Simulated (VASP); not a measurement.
# Sb (Pm-3m) in VASP: single point with PBEsol

Aim: the single point of Sb with PBEsol.

All numbers are computed with VASP 6.6.1; they aren't measurements. Logs are shortened: lines on timing, memory, paths and dates and some standing lists are left out, and cuts for length are marked.

## 1. The cell of the first run

The structure is cubic, space group Pm-3m (No. 221). The conventional cell has a = 3.061 Å, b = 3.061 Å, c = 3.061 Å, α = 90.00°, β = 90.00°, γ = 90.00°. Sb (site symmetry m-3m) has 6 Sb at 3.06 Å within 4.0 Å.

This isn't the form of Sb at room conditions, which is rhombohedral.

## 2. Single point, PBEsol

Contents of INCAR:

```
SYSTEM = Sb
ALGO = Normal ; EDIFF = 1E-6
ENCUT = 500 ; GGA = PS
GGA_COMPAT = .False. ; ISIF = 2
ISMEAR = 0 ; LASPH = .True.
LCHARG = .False. ; LREAL = .False.
LWAVE = .False. ; NBANDS = 8
NELM = 120 ; PREC = Accurate
SIGMA = 0.1
```

Contents of KPOINTS:

```
k-points
0
Gamma
  20 20 20
  0 0 0
```

Contents of POSCAR:

```
Sb
1.0
    3.0614262606      0.0000000000      0.0000000000
    0.0000000000      3.0614262606      0.0000000000
    0.0000000000      0.0000000000      3.0614262606
Sb
1
Direct
    0.0000000000      0.0000000000      0.0000000000
```

Potentials or basis: VASP PAW PBE potentials, release 64 (Sb).

Started as:

```bash
> cat potpaw_PBE.64/Sb/POTCAR > POTCAR
> mpirun -np 1 vasp_std > vasp.out
```

OUTCAR:

```text
SYSTEM = Sb
   EDIFF = 1E-6
   ENCUT = 500
   GGA = PS
   ISIF = 2
   ISMEAR = 0
   LASPH = .True.
   LREAL = .False.
   NELM = 120
   PREC = Accurate

 ion  position               nearest neighbor table
   1  0.000  0.000  0.000-

  LATTYP: Found a simple cubic cell.
 ALAT       =     3.0614262606

  Lattice vectors:

 A1 = (   3.0614262606,   0.0000000000,   0.0000000000)
 A2 = (   0.0000000000,   3.0614262606,   0.0000000000)
 A3 = (   0.0000000000,   0.0000000000,   3.0614262606)

Analysis of symmetry for initial positions (statically):
=====================================================================
 Subroutine PRICEL returns:
 Original cell was already a primitive cell.

 Routine SETGRP: Setting up the symmetry group for a
 simple cubic supercell.

 Subroutine GETGRP returns: Found 48 space group operations
 (whereof 48 operations were pure point group operations)
 out of a pool of 48 trial point group operations.

The static configuration has the point symmetry O_h .

Analysis of symmetry for dynamics (positions and initial velocities):
=====================================================================
 Subroutine PRICEL returns:
 Original cell was already a primitive cell.

 Routine SETGRP: Setting up the symmetry group for a
 simple cubic supercell.

 Subroutine GETGRP returns: Found 48 space group operations
 (whereof 48 operations were pure point group operations)
 out of a pool of 48 trial point group operations.

The dynamic configuration has the point symmetry O_h .

 Subroutine INISYM returns: Found 48 space group operations
 (whereof 48 operations are pure point group operations),
 and found     1 'primitive' translations

----------------------------------------------------------------------------------------

                                     Primitive cell

  volume of cell :      28.6927

  direct lattice vectors                    reciprocal lattice vectors
     3.061426261  0.000000000  0.000000000     0.326645137  0.000000000  0.000000000
     0.000000000  3.061426261  0.000000000     0.000000000  0.326645137  0.000000000
     0.000000000  0.000000000  3.061426261     0.000000000  0.000000000  0.326645137

  length of vectors
     3.061426261  3.061426261  3.061426261     0.326645137  0.326645137  0.326645137

  position of ions in fractional coordinates (direct lattice)
[... 72 lines left out ...]
   LNONCOLLINEAR =      F non collinear calculations
   LSORBIT =      F    spin-orbit coupling
   LASPH  =      T    aspherical Exc in radial PAW
   ENCUT  =  500.0 eV  36.75 Ry    6.06 a.u.   5.58  5.58  5.58*2*pi/ulx,y,z
   NELM   =    120;   NELMIN=  2; NELMDL= -5     # of ELM steps
   EDIFF  = 0.1E-05   stopping-criterion for ELM
   LREAL  =      F    real-space projection
   EDIFFG = 0.1E-04   stopping-criterion for IOM
   NSW    =      0    number of steps for IOM
   IBRION =     -1    ionic relax: 0-MD 1-quasi-New 2-CG
   NFREE  =      0    steps in history (QN), initial steepest desc. (CG)
   ISIF   =      2    stress and relaxation
   ISYM   =      2    0-nonsym 1-usesym 2-fastsym
   POTIM  = 0.5000    time-step for ionic-motion
   TEBEG  =    0.0;   TEEND  =   0.0 temperature during run
   PSTRESS=    0.0 pullay stress
   NELECT =       5.0000    total number of electrons
   NUPDOWN=      -1.0000    fix difference up-down
   EMIN   =  10.00;   EMAX   =-10.00  energy-range for DOS
   EFERMI =   0.00;   METHOD = LEGACY
   ISMEAR =     0;   SIGMA  =   0.10  broadening in eV -4-tet -1-fermi 0-gaus
   EFERMI_NEDOS =   21; number of points for ismear=-14 and -15
   IALGO  =     38    algorithm
   IMIX   =      4    mixing-type and parameters
     AMIX     =   0.40;   BMIX     =  1.00
     AMIX_MAG =   1.60;   BMIX_MAG =  1.00
  volume/ion in A,a.u.               =      28.69       193.63
  Fermi-wavevector in a.u.,A,eV,Ry     =   0.914410  1.727985 11.376455  0.836146
  Thomas-Fermi vector in A             =   2.039034
   LORBIT       =      0    0 simple, 1 ext, 2 COOP (PROOUT), +10 PAW based schemes
   GGA     = PS    functional components
   LHFCALC =     F    Hartree Fock is set to
   AEXX    =    0.0000 exact exchange contribution
   IVDW    =     0    specifies the selected vdW correction
   LEPSILON=     F    determine dielectric tensor
   LRPA    =     F    only Hartree local field effects (RPA)
 non-spin polarized calculation
 Gauss-broadening in eV      SIGMA  =   0.10
  energy-cutoff  :      500.00
  volume of cell :       28.69
 maximum number of plane-waves:       743
 NGX is ok and might be reduce to    24

 number of electron       4.9999999 magnetization

 Free energy of the ion-electron system (eV)
  ---------------------------------------------------
  ext. energy  EPLUGINS =         0.00000000
  ---------------------------------------------------
  free energy    TOTEN  =        -4.53621164 eV

  energy without entropy =       -4.53357169  energy(sigma->0) =       -4.53489166

 E-fermi :   7.5049     XC(G=0):  -9.9180

 val. band max:        7.4985374781   @ k =   0.4000   0.2500   0.1000
 cond. band min:       7.5322375399   @ k =   0.2500   0.2000   0.0000
 fundamental gap:      0.0337000618
 Fermi energy:         7.5049128303

 k-point     1 :       0.0000    0.0000    0.0000
  band No.  band energies     occupation
      1      -5.2226      2.00000
      2      10.8436      0.00000
      3      10.8436      0.00000
      4      10.8436      0.00000
      5      14.4748      0.00000
      6      14.4748      0.00000
      7      15.8611      0.00000
      8      25.4370      0.00000
[... 243 lines left out ...]
 k-point    24 :       0.2000    0.1000    0.0000
  band No.  band energies     occupation
      1      -4.4758      2.00000
      2       6.7536      2.00000
      3       9.7557      0.00000
      4      11.5738      0.00000
      5      15.4235      0.00000
      6      17.2238      0.00000
      7      19.7599      0.00000
      8      20.9613      0.00000

 [... further k-points ...]
[... 5 lines left out ...]
  --------------------------------------------------------------------------------------
  -------------------------------------------------------------------------------------
  Total        0.0089702      0.0089702      0.0089702     -0.0000000     -0.0000000      0.0000000
  in kB        0.5008881      0.5008881      0.5008881     -0.0000000     -0.0000000      0.0000000
  external PRESSURE =       0.5008881 kB  Pullay stress =       0.0000000 kB

 VOLUME and BASIS-vectors are now :
 -----------------------------------------------------------------------------
  energy-cutoff  :      500.00
  volume of cell :       28.69
      direct lattice vectors                 reciprocal lattice vectors
     3.061426261  0.000000000  0.000000000     0.326645137  0.000000000  0.000000000
     0.000000000  3.061426261  0.000000000     0.000000000  0.326645137  0.000000000
     0.000000000  0.000000000  3.061426261     0.000000000  0.000000000  0.326645137

 POSITION                                       TOTAL-FORCE (eV/Angst)
 -----------------------------------------------------------------------------------
      0.00000      0.00000      0.00000         0.000000      0.000000      0.000000
 -----------------------------------------------------------------------------------
    total drift:                                0.000000      0.000000      0.000000

  FREE ENERGIE OF THE ION-ELECTRON SYSTEM (eV)
  ---------------------------------------------------
  free  energy   TOTEN  =        -4.5362116377 eV

  energy  without entropy=       -4.5335716891  energy(sigma->0) =       -4.53489166
```

OSZICAR:

```text
N       E                     dE             d eps       ncg     rms          rms(c)
DAV:   1     0.473112723270E+01    0.47311E+01   -0.16212E+03  4600   0.393E+02
DAV:   2    -0.442829275497E+01   -0.91594E+01   -0.87290E+01  6576   0.517E+01
DAV:   3    -0.453821420552E+01   -0.10992E+00   -0.10957E+00  5368   0.645E+00
DAV:   4    -0.453864914367E+01   -0.43494E-03   -0.43493E-03  6944   0.489E-01
DAV:   5    -0.453865088519E+01   -0.17415E-05   -0.17416E-05  5720   0.195E-02    0.199E+00
DAV:   6    -0.453722869657E+01    0.14222E-02   -0.20279E-04  6584   0.113E-01    0.119E+00
DAV:   7    -0.453619915564E+01    0.10295E-02   -0.59789E-04  5224   0.178E-01    0.574E-02
DAV:   8    -0.453621079760E+01   -0.11642E-04   -0.18689E-05  6824   0.292E-02    0.463E-03
DAV:   9    -0.453621163767E+01   -0.84007E-06   -0.62485E-07  5352   0.532E-03
   1 F= -.45362116E+01 E0= -.45348917E+01  d E =-.263995E-02
```

stdout:

```text
POSCAR found type information on POSCAR Sb
 POSCAR found :  1 types and       1 ions
 scaLAPACK will be used
 -----------------------------------------------------------------------------
|                                                                             |
|                                                                             |
|     You enforced a specific xc type in the INCAR file but a different       |
|     I HOPE YOU KNOW WHAT YOU ARE DOING!                                     |
|                                                                             |
 -----------------------------------------------------------------------------

 LDA part: xc-table for (Slater+PW92), standard interpolation
 POSCAR, INCAR and KPOINTS ok, starting setup
 FFT: planning ... GRIDC
 FFT: planning ... GRID_SOFT
 FFT: planning ... GRID
 WAVECAR not read
 entering main loop
```

Wall time 17 s (1 thread of Intel Xeon 8481C, shared host); peak memory 0.19 GiB.

Results:

```
Free energy            : -4.5362 eV
Pressure               : 0.1 GPa
Band gap on the k mesh : zero (an odd number of electrons rules out a gap without spin polarisation)
```

Levels at points of the mesh, in eV from the Fermi level:
```csv
k point,band 1,band 2,band 3,band 4,band 5,band 6,band 7,band 8
"(0.00, 0.00, 0.00)",-12.73,3.34,3.34,3.34,6.97,6.97,8.36,17.93
"(0.50, 0.00, 0.00)",-10.16,-5.89,5.48,5.48,9.15,10.60,11.48,11.56
"(0.50, 0.50, 0.00)",-7.42,-3.73,-3.73,1.95,7.68,13.20,13.34,13.34
"(0.50, 0.50, 0.50)",-4.34,-1.71,-1.71,-1.71,4.74,4.74,4.74,6.71
```

Caveat: the PAW data sets were made with another functional, which shifts forces and pressure a little; spin-orbit coupling is left out, which moves the levels of the heavy elements; an odd number of electrons without spin polarisation forces a metal; a magnetic or distorted state may lie lower.

The gap in the log of VASP goes by the Fermi energy; the results here count the filled bands.